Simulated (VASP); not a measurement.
**SiB5: single point with PBE**

The system is SiB5.

```
CELL_PARAMETERS angstrom
0.00000 2.77780 2.77780
2.77780 0.00000 2.77780
2.77780 2.77780 0.00000
ATOMIC_POSITIONS crystal
Si 0.00000 0.00000 0.00000
B 0.75000 0.75000 0.75000
B 0.37788 0.37788 0.86635
B 0.37788 0.86635 0.37788
B 0.37788 0.37788 0.37788
B 0.86635 0.37788 0.37788
```

The cell was generated, and may not be a known phase.

```json
{
  "Program": "VASP 6.6.1",
  "Task": "single point",
  "Functional": "PBE",
  "Potentials or basis": "VASP PAW PBE potentials, release 64 (Si, B)",
  "Cutoff": "500 eV",
  "k mesh": "12 × 12 × 12",
  "Occupations": "gaussian, width 0.1 eV",
  "Spin": "no spin polarisation",
  "Dipole correction": "no",
  "Further INCAR settings": "ALGO = Normal; EDIFF = 1e-06; NBANDS = 18"
}
```

| Property | Result |
| --- | --- |
| Pressure | -0.1 GPa |
| Band gap on the k mesh | zero (an odd number of electrons rules out a gap without spin polarisation) |

Levels at points of the mesh, in eV from the Fermi level:
```csv
k point,band 6,band 7,band 8,band 9,band 10,band 11,band 12,band 13,band 14,band 15
"(0.00, 0.00, 0.00)",-4.18,-4.18,-4.18,-3.85,-2.98,-2.98,-0.07,-0.07,-0.07,0.56
"(0.50, 0.00, 0.00)",-6.37,-6.37,-4.43,0.19,0.19,0.58,2.53,2.91,2.91,6.43
"(0.50, 0.50, 0.00)",-9.72,0.81,1.35,1.35,1.43,1.43,2.08,3.80,3.80,4.64
```

It took 53 s on 1 thread of Intel Xeon 8481C, on a shared host, peak memory 0.19 GiB.

Caveat: an odd number of electrons without spin polarisation forces a metal; a magnetic or distorted state may lie lower.
